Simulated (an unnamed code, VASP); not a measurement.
One calculation of Al9H, two programs

INCAR

```
SYSTEM = Al9H
PREC = Accurate ; ENCUT = 520
EDIFF = 1E-6 ; ISMEAR = 0
SIGMA = 0.1 ; LREAL = Auto
LASPH = .True. ; NELM = 100
ALGO = Normal ; ISIF = 2
LWAVE = .False. ; LCHARG = .False.
LDIPOL = .True. ; IDIPOL = 3
DIPOL = 0.5 0.5 0.304 ; GGA = PE
NBANDS = 44
```

The input KPOINTS:

```
regular mesh
0
Gamma
  5 3 1
  0 0 0
```

File POSCAR:

```
Al9H
1.0
    5.7086446660      0.0000000000      0.0000000000
   -1.4271611665      9.7033329366      0.0000000000
    0.0000000000      0.0000000000     22.7902708839
Al H
18 2
Direct
    0.2662242802      0.0648971207      0.1755134908
    0.7662242802      0.0648971207      0.1755134908
    0.3354843969      0.3419375876      0.2192156219
    0.8354843969      0.3419375876      0.2192156219
    0.1493364202      0.5973456810      0.2279560482
    0.6493364202      0.5973456810      0.2279560482
    0.4631884436      0.8527537744      0.2366964744
    0.9631884436      0.8527537744      0.2366964744
    0.0319869115      0.1277383811      0.2808269846
    0.5319869115      0.1277383811      0.2808269846
    0.0997952748      0.4042696946      0.3301089530
    0.5997952748      0.4042696946      0.3301089530
    0.4144272444      0.6597110304      0.3369829646
    0.9144272444      0.6597110304      0.3369829646
    0.2263180843      0.9111292163      0.3449343063
    0.7263180843      0.9111292163      0.3449343063
    0.2962616061      0.1814597108      0.3857027821
    0.7962616061      0.1814597108      0.3857027821
    0.6062804321      0.3915457330      0.4997865511
    0.6062804321      0.4578200255      0.4997865511
```

Input for the unnamed code:

```yaml
crystal:
  lattice:
    - [5.708644666, 0.0, 0.0]
    - [-1.4271611665, 9.7033329366, 0.0]
    - [0.0, 0.0, 22.7902708839]
  atoms:
    - { symbol: Al, position: [0.2662242802, 0.0648971207, 0.1755134908] }
    - { symbol: Al, position: [0.7662242802, 0.0648971207, 0.1755134908] }
    - { symbol: Al, position: [0.3354843969, 0.3419375876, 0.2192156219] }
    - { symbol: Al, position: [0.8354843969, 0.3419375876, 0.2192156219] }
    - { symbol: Al, position: [0.1493364202, 0.597345681, 0.2279560482] }
    - { symbol: Al, position: [0.6493364202, 0.597345681, 0.2279560482] }
    - { symbol: Al, position: [0.4631884436, 0.8527537744, 0.2366964744] }
    - { symbol: Al, position: [0.9631884436, 0.8527537744, 0.2366964744] }
    - { symbol: Al, position: [0.0319869115, 0.1277383811, 0.2808269846] }
    - { symbol: Al, position: [0.5319869115, 0.1277383811, 0.2808269846] }
    - { symbol: Al, position: [0.0997952748, 0.4042696946, 0.330108953] }
    - { symbol: Al, position: [0.5997952748, 0.4042696946, 0.330108953] }
    - { symbol: Al, position: [0.4144272444, 0.6597110304, 0.3369829646] }
    - { symbol: Al, position: [0.9144272444, 0.6597110304, 0.3369829646] }
    - { symbol: Al, position: [0.2263180843, 0.9111292163, 0.3449343063] }
    - { symbol: Al, position: [0.7263180843, 0.9111292163, 0.3449343063] }
    - { symbol: Al, position: [0.2962616061, 0.1814597108, 0.3857027821] }
    - { symbol: Al, position: [0.7962616061, 0.1814597108, 0.3857027821] }
    - { symbol: H, position: [0.6062804321, 0.391545733, 0.4997865511] }
    - { symbol: H, position: [0.6062804321, 0.4578200255, 0.4997865511] }
basis:
  ecutwfc: 420
kpoints:
  mp_grid: { grid: [5, 3, 1] }
hamiltonian:
  xc: pbe
scf:
  occupations: { method: gaussian, width: 0.1 }
output:
  forces: true
  eigenvalues: true
efield:
  axis: 3
  dipole_correction: true
  ramp_width: 0.04
```

Alike in both runs: task single point; functional PBE; k mesh 5 × 3 × 1; occupations gaussian, width 0.1 eV; no spin polarisation.

|  | VASP | unnamed code |
| --- | --- | --- |
| version | VASP 6.6.1 | unnamed code |
| potentials or method | VASP PAW PBE potentials, release 64 (Al, H) | scalar-relativistic, plane waves, PAW |
| plane-wave cutoff (eV) | 520 | 420 |
| valence electrons in the cell | 56 | 56 |

```tsv
	VASP	unnamed code	unnamed code less VASP
gap on the k mesh at the Fermi level (eV)	none	none	-
rms of the force components (eV/Å)	0.897	0.891	-0.0063
```

Atom by atom the forces differ by 0.006 eV/Å (rms over components). A gap of «none» marks a metal or a gap that the smearing closes.

Cost of the runs:

- unnamed code: 13 s of wall time on 1 thread of an AMD EPYC 9R45 (Zen 5), started by `dft run input.yaml --threads 1 --pin off --max-ram 3072MiB --backend cpu --events-out ev --progress --plain --runs-dir out`.

Each run was timed once on a shared host, so it is rough. A time includes anything else that the run computed. The unnamed code was a development build. These times show the scale of the cost.
